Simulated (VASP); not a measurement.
# HgTe (P3_221) in VASP: settings compared

The runs below take HgTe through single point, with PBEsol+D3(BJ), PBEsol, BLYP+D3(BJ).

Everything below comes from runs of VASP 6.6.1. Logs are shortened: lines on timing, memory, paths and dates and some standing lists are left out, and cuts for length are marked.

## 1. The cell of the first run

Symmetry: P3_221, No. 154, trigonal system. Conventional cell: a = 4.389 Å, b = 4.389 Å, c = 10.034 Å, α = 90.00°, β = 90.00°, γ = 120.00°. Within 3.6 Å of Hg (site symmetry 2) lie 6 Te at 2.73 to 3.43 Å. Within 3.6 Å of Te (site symmetry 2) lie 6 Hg at 2.73 to 3.43 Å.

## 2. Single point, PBEsol+D3(BJ)

The input, INCAR:

```
PREC     = Accurate       # precision mode
ENCUT    = 500            # plane-wave cutoff, eV
EDIFF    = 1E-6           # SCF threshold, eV
ISMEAR   = 0              # smearing method
SIGMA    = 0.01           # smearing width, eV
LREAL    = False          # projectors in reciprocal space
LASPH    = True           # aspherical terms in the spheres
NELM     = 120            # most SCF steps
ALGO     = Normal         # electronic algorithm
ISIF     = 2              # what is computed and relaxed
LWAVE    = False          # write WAVECAR
LCHARG   = False          # write CHGCAR
GGA      = PS             # functional
IVDW     = 12             # dispersion correction
NBANDS   = 36             # bands
GGA_COMPAT= False
```

The input, KPOINTS:

```
Automatic mesh
0
Gamma
  6 6 2
```

The input, POSCAR:

```
HgTe
1.0
    4.3885611356     -0.0000027169      0.0000000000
   -2.1942782149      3.8006067879      0.0000000000
    0.0000000000      0.0000000000     10.0344212436
Hg Te
3 3
Direct
    0.6503610342      0.6503610342      0.0000000000
    0.3496389658      0.0000000000      0.6666666667
    0.0000000000      0.3496389658      0.3333333333
    0.5625552208      0.5625552208      0.5000000000
    0.4374447792      0.0000000000      0.1666666667
    0.0000000000      0.4374447792      0.8333333333
```

Potentials or basis: VASP PAW PBE potentials, release 64 (Hg, Te).

Started as:

```console
$ cat potpaw_PBE.64/Hg/POTCAR potpaw_PBE.64/Te/POTCAR > POTCAR
$ mpirun -np 1 vasp_std > vasp.out
```

OUTCAR:

```text
PREC = Accurate
   ENCUT = 500
   EDIFF = 1E-6
   ISMEAR = 0
   LREAL = False
   LASPH = True
   NELM = 120
   ISIF = 2
   GGA = PS
   IVDW = 12
 IVDW          = 12

 ion  position               nearest neighbor table
   1  0.650  0.650  0.000-   5 2.73   6 2.73   5 3.02   6 3.02   6 3.43   5 3.43
   2  0.350  0.000  0.667-   6 2.73   4 2.73   6 3.02   4 3.02   6 3.43   4 3.43
   3  0.000  0.350  0.333-   5 2.73   4 2.73   5 3.02   4 3.02   5 3.43   4 3.43
   4  0.563  0.563  0.500-   2 2.73   3 2.73   2 3.02   3 3.02   3 3.43   2 3.43
   5  0.437  0.000  0.167-   3 2.73   1 2.73   3 3.02   1 3.02   3 3.43   1 3.43
   6  0.000  0.437  0.833-   2 2.73   1 2.73   2 3.02   1 3.02   2 3.43   1 3.43

  LATTYP: Found a hexagonal cell.
 ALAT       =     4.3885611356
 C/A-ratio  =     2.2864945784

  Lattice vectors:

 A1 = (   4.3885611356,  -0.0000027169,   0.0000000000)
 A2 = (  -2.1942782149,   3.8006067879,   0.0000000000)
 A3 = (   0.0000000000,   0.0000000000,  10.0344212436)

Analysis of symmetry for initial positions (statically):
=====================================================================
 Subroutine PRICEL returns:
 Original cell was already a primitive cell.

 Routine SETGRP: Setting up the symmetry group for a
 hexagonal supercell.

 Subroutine GETGRP returns: Found  6 space group operations
 (whereof  2 operations were pure point group operations)
 out of a pool of 24 trial point group operations.

The static configuration has the point symmetry C_2 .
 The point group associated with its full space group is D_3 .

Analysis of symmetry for dynamics (positions and initial velocities):
=====================================================================
 Subroutine PRICEL returns:
 Original cell was already a primitive cell.

 Routine SETGRP: Setting up the symmetry group for a
 hexagonal supercell.

 Subroutine GETGRP returns: Found  6 space group operations
 (whereof  2 operations were pure point group operations)
 out of a pool of 24 trial point group operations.

The dynamic configuration has the point symmetry C_2 .
 The point group associated with its full space group is D_3 .

 Subroutine INISYM returns: Found  6 space group operations
 (whereof  2 operations are pure point group operations),
 and found     1 'primitive' translations

----------------------------------------------------------------------------------------

                                     Primitive cell

  volume of cell :     167.3660

  direct lattice vectors                    reciprocal lattice vectors
     4.388561136 -0.000002717  0.000000000     0.227865199  0.131557846  0.000000000
    -2.194278215  3.800606788  0.000000000     0.000000163  0.263115974  0.000000000
     0.000000000  0.000000000 10.034421244     0.000000000  0.000000000  0.099656968

  length of vectors
     4.388561136  4.388561136 10.034421244     0.263115974  0.263115974  0.099656968

  position of ions in fractional coordinates (direct lattice)
     0.650361034  0.650361034  0.000000000
     0.349638966  0.000000000  0.666666667
     0.000000000  0.349638966  0.333333333
     0.562555221  0.562555221  0.500000000
     0.437444779  0.000000000  0.166666667
     0.000000000  0.437444779  0.833333333

  ion indices of the primitive-cell ions
   primitive index   ion index
                 1           1
                 2           2
                 3           3
                 4           4
                 5           5
                 6           6

----------------------------------------------------------------------------------------

 KPOINTS: Automatic mesh

Automatic generation of k-mesh.
 Grid dimensions read from file:
 generate k-points for:    6    6    2

 Generating k-lattice:

  Cartesian coordinates                     Fractional coordinates (reciprocal lattice)
     0.037977533  0.021926308  0.000000000     0.166666667  0.000000000  0.000000000
     0.000000027  0.043852662  0.000000000     0.000000000  0.166666667  0.000000000
     0.000000000  0.000000000  0.049828484     0.000000000  0.000000000  0.500000000

  Length of vectors
     0.043852662  0.043852662  0.049828484

  Shift w.r.t. Gamma in fractional coordinates (k-lattice)
     0.000000000  0.000000000  0.000000000

 Subroutine IBZKPT returns following result:
 ===========================================

 Found     14 irreducible k-points:

 Following reciprocal coordinates:
            Coordinates               Weight
  0.000000  0.000000  0.000000      1.000000
  0.166667  0.000000  0.000000      6.000000
  0.333333 -0.000000  0.000000      6.000000
  0.500000 -0.000000  0.000000      3.000000
  0.166667  0.166667  0.000000      6.000000
  0.333333  0.166667  0.000000     12.000000
  0.333333  0.333333  0.000000      2.000000
  0.000000  0.000000  0.500000      1.000000
  0.166667  0.000000  0.500000      6.000000
  0.333333 -0.000000  0.500000      6.000000
  0.500000 -0.000000  0.500000      3.000000
  0.166667  0.166667  0.500000      6.000000
  0.333333  0.166667  0.500000     12.000000
  0.333333  0.333333  0.500000      2.000000
   k-points           NKPTS =     14   k-points in BZ     NKDIM =     14   number of bands    NBANDS=     36
   number of dos      NEDOS =    301   number of ions     NIONS =      6
   total plane-waves  NPLWV =  81920
   dimension x,y,z NGX =    32 NGY =   32 NGZ =   80
   dimension x,y,z NGXF=    64 NGYF=   64 NGZF=  160
   ions per type =               3   3
   NGX,Y,Z   is equivalent  to a cutoff of  12.12, 12.12, 13.25 a.u.
   NGXF,Y,Z  is equivalent  to a cutoff of  24.24, 24.24, 26.51 a.u.
 SYSTEM =  unknown system
   PREC   = accura    normal or accurate (medium, high low for compatibility)
   ISTART =      0    job   : 0-new  1-cont  2-samecut
   ICHARG =      2    charge: 1-file 2-atom 10-const
   ISPIN  =      1    spin polarized calculation?
   LNONCOLLINEAR =      F non collinear calculations
   LSORBIT =      F    spin-orbit coupling
   LASPH  =      T    aspherical Exc in radial PAW
   ENCUT  =  500.0 eV  36.75 Ry    6.06 a.u.   8.00  8.00 18.30*2*pi/ulx,y,z
   NELM   =    120;   NELMIN=  2; NELMDL= -5     # of ELM steps
   EDIFF  = 0.1E-05   stopping-criterion for ELM
   LREAL  =      F    real-space projection
   EDIFFG = 0.1E-04   stopping-criterion for IOM
   NSW    =      0    number of steps for IOM
   IBRION =     -1    ionic relax: 0-MD 1-quasi-New 2-CG
   NFREE  =      0    steps in history (QN), initial steepest desc. (CG)
   ISIF   =      2    stress and relaxation
   ISYM   =      2    0-nonsym 1-usesym 2-fastsym
   POTIM  = 0.5000    time-step for ionic-motion
   TEBEG  =    0.0;   TEEND  =   0.0 temperature during run
   PSTRESS=    0.0 pullay stress
   NELECT =      54.0000    total number of electrons
   NUPDOWN=      -1.0000    fix difference up-down
   EMIN   =  10.00;   EMAX   =-10.00  energy-range for DOS
   EFERMI =   0.00;   METHOD = LEGACY
   ISMEAR =     0;   SIGMA  =   0.01  broadening in eV -4-tet -1-fermi 0-gaus
   EFERMI_NEDOS =   21; number of points for ismear=-14 and -15
   IALGO  =     38    algorithm
   IMIX   =      4    mixing-type and parameters
     AMIX     =   0.40;   BMIX     =  1.00
     AMIX_MAG =   1.60;   BMIX_MAG =  1.00
  volume/ion in A,a.u.               =      27.89       188.24
  Fermi-wavevector in a.u.,A,eV,Ry     =   1.122838  2.121856 17.153743  1.260765
  Thomas-Fermi vector in A             =   2.259500
   LORBIT       =      0    0 simple, 1 ext, 2 COOP (PROOUT), +10 PAW based schemes
   GGA     = PS    functional components
   LHFCALC =     F    Hartree Fock is set to
   AEXX    =    0.0000 exact exchange contribution
   IVDW    =    12    specifies the selected vdW correction
   LEPSILON=     F    determine dielectric tensor
   LRPA    =     F    only Hartree local field effects (RPA)
 non-spin polarized calculation
 Gauss-broadening in eV      SIGMA  =   0.01
  energy-cutoff  :      500.00
  volume of cell :      167.37
 maximum number of plane-waves:      4284
   NGX = 17   NGY = 17   NGZ = 37

 number of electron      54.0000000 magnetization

 Free energy of the ion-electron system (eV)
  ---------------------------------------------------
  ext. energy  EPLUGINS =         0.00000000
  ---------------------------------------------------
  free energy    TOTEN  =       -12.76708299 eV

  energy without entropy =      -12.76708299  energy(sigma->0) =      -12.76708299

 E-fermi :   4.6977     XC(G=0): -10.0688

 val. band max:        4.6058254046   @ k =   0.0000   0.0000   0.5000
 cond. band min:       4.7937979770   @ k =   0.5000  -0.0000   0.0000
 fundamental gap:      0.1879725724
 Fermi energy:         4.6977176224

 k-point     1 :       0.0000    0.0000    0.0000
  band No.  band energies     occupation
      1      -7.9698      2.00000
      2      -6.9483      2.00000
      3      -6.9483      2.00000
      4      -2.9521      2.00000
      5      -2.9521      2.00000
      6      -2.7877      2.00000
[... 28 lines left out ...]
     35       9.0320      0.00000
     36       9.8152      0.00000

 k-point     2 :       0.1667    0.0000    0.0000
  band No.  band energies     occupation
      1      -7.7793      2.00000
      2      -6.9037      2.00000
      3      -6.8590      2.00000
      4      -3.0111      2.00000
      5      -2.9818      2.00000
      6      -2.7838      2.00000
[... 28 lines left out ...]
     35       9.8124      0.00000
     36      10.1844      0.00000

 k-point     3 :       0.3333   -0.0000    0.0000
  band No.  band energies     occupation
      1      -7.3133      2.00000
      2      -6.8434      2.00000
      3      -6.6696      2.00000
      4      -2.9870      2.00000
      5      -2.9416      2.00000
      6      -2.7537      2.00000
[... 28 lines left out ...]
     35      10.5882      0.00000
     36      10.8784      0.00000

 k-point     4 :       0.5000   -0.0000    0.0000
  band No.  band energies     occupation
      1      -6.9716      2.00000
      2      -6.8596      2.00000
      3      -6.5868      2.00000
      4      -2.9053      2.00000
      5      -2.8543      2.00000
      6      -2.7774      2.00000
[... 28 lines left out ...]
     35      10.7047      0.00000
     36      11.1971      0.00000

 k-point     5 :       0.1667    0.1667    0.0000
  band No.  band energies     occupation
      1      -7.4479      2.00000
      2      -6.8252      2.00000
      3      -6.7459      2.00000
      4      -3.0002      2.00000
      5      -2.9587      2.00000
      6      -2.6839      2.00000
[... 265 lines left out ...]
 k-point    12 :       0.1667    0.1667    0.5000
  band No.  band energies     occupation
      1      -7.2699      2.00000
      2      -7.2244      2.00000
      3      -6.5123      2.00000
      4      -3.1694      2.00000
      5      -2.7912      2.00000
      6      -2.6646      2.00000
[... 28 lines left out ...]
     35      10.3705      0.00000
     36      10.7512      0.00000

 k-point    13 :       0.3333    0.1667    0.5000
  band No.  band energies     occupation
      1      -6.9716      2.00000
      2      -6.8619      2.00000
      3      -6.5966      2.00000
      4      -3.1223      2.00000
      5      -2.7402      2.00000
      6      -2.6821      2.00000
[... 28 lines left out ...]
     35      10.4025      0.00000
     36      10.9374      0.00000

 k-point    14 :       0.3333    0.3333    0.5000
  band No.  band energies     occupation
      1      -6.7842      2.00000
      2      -6.7842      2.00000
      3      -6.6558      2.00000
      4      -3.1175      2.00000
      5      -2.6106      2.00000
      6      -2.6106      2.00000
[... 28 lines left out ...]
     35      11.0448      0.00000
     36      11.0471      0.00000

------------------------ aborting loop because EDIFF is reached ----------------------------------------

 Edisp (eV)   -2.53991

 E8    (eV) :    -1.7234

  FORCE on cell =-STRESS in cart. coord.  units (eV):
  Direction    XX          YY          ZZ          XY          YZ          ZX
  --------------------------------------------------------------------------------------
  -------------------------------------------------------------------------------------
  Total       0.23372     0.23372     0.25098    -0.00000     0.00000     0.00000
  in kB       2.23734     2.23734     2.40257    -0.00000     0.00000     0.00000
  external pressure =        2.29 kB  Pullay stress =        0.00 kB

 VOLUME and BASIS-vectors are now :
 -----------------------------------------------------------------------------
  energy-cutoff  :      500.00
  volume of cell :      167.37
      direct lattice vectors                 reciprocal lattice vectors
     4.388561136 -0.000002717  0.000000000     0.227865199  0.131557846  0.000000000
    -2.194278215  3.800606788  0.000000000     0.000000163  0.263115974  0.000000000
     0.000000000  0.000000000 10.034421244     0.000000000  0.000000000  0.099656968

 POSITION                                       TOTAL-FORCE (eV/Angst)
 -----------------------------------------------------------------------------------
      1.42708      2.47176      0.00000        -0.000609     -0.001055      0.000000
      1.53441     -0.00000      6.68961         0.001218     -0.000000     -0.000000
     -0.76721      1.32884      3.34481        -0.000609      0.001055      0.000000
      1.23441      2.13805      5.01721         0.016485      0.028553      0.000000
      1.91975     -0.00000      1.67240        -0.032970      0.000000      0.000000
     -0.95988      1.66256      8.36202         0.016485     -0.028553      0.000000
 -----------------------------------------------------------------------------------
    total drift:                               -0.000001     -0.000002     -0.000000

  FREE ENERGIE OF THE ION-ELECTRON SYSTEM (eV)
  ---------------------------------------------------
  free  energy   TOTEN  =       -15.3069967651 eV

  energy  without entropy=      -15.3069967651  energy(sigma->0) =      -15.30699677
```

Wall time 91 s (1 thread of Intel Xeon 6975P-C, shared host); peak memory 0.3 GiB.

Results:

```yaml
Free_energy: -15.3070 eV
Pressure: 0.2 GPa
Largest_force: 0.033 eV/Å
Band_gap_on_the_k_mesh: 0.19 eV, indirect (least direct gap 0.65 eV)
Dispersion_energy_per_atom: -0.423 eV
```

Forces on the atoms (eV/Å):
```
Hg  -0.001 -0.001  0.000
Hg   0.001  0.000  0.000
Hg  -0.001  0.001  0.000
Te   0.016  0.029  0.000
Te  -0.033  0.000  0.000
Te   0.016 -0.029  0.000
```

Levels at points of the mesh, in eV from the valence-band top:
| k point | band 25 | band 26 | band 27 | band 28 | band 29 | band 30 |
| --- | --- | --- | --- | --- | --- | --- |
| (0.00, 0.00, 0.00) | -0.23 | -0.12 | -0.12 | 0.53 | 2.23 | 2.23 |
| (0.50, 0.00, 0.00) | -1.56 | -1.11 | -0.88 | 0.19 | 1.31 | 1.64 |
| (0.00, 0.00, 0.50) | -0.06 | -0.06 | 0.00 | 1.53 | 1.53 | 2.05 |
| (0.50, 0.00, 0.50) | -2.12 | -1.11 | -0.92 | 0.83 | 1.12 | 2.38 |

Caveat: the PAW data sets were made with another functional, which shifts forces and pressure a little; spin-orbit coupling is left out, which moves the levels of the heavy elements.

(Continued in part 2 of 2.)
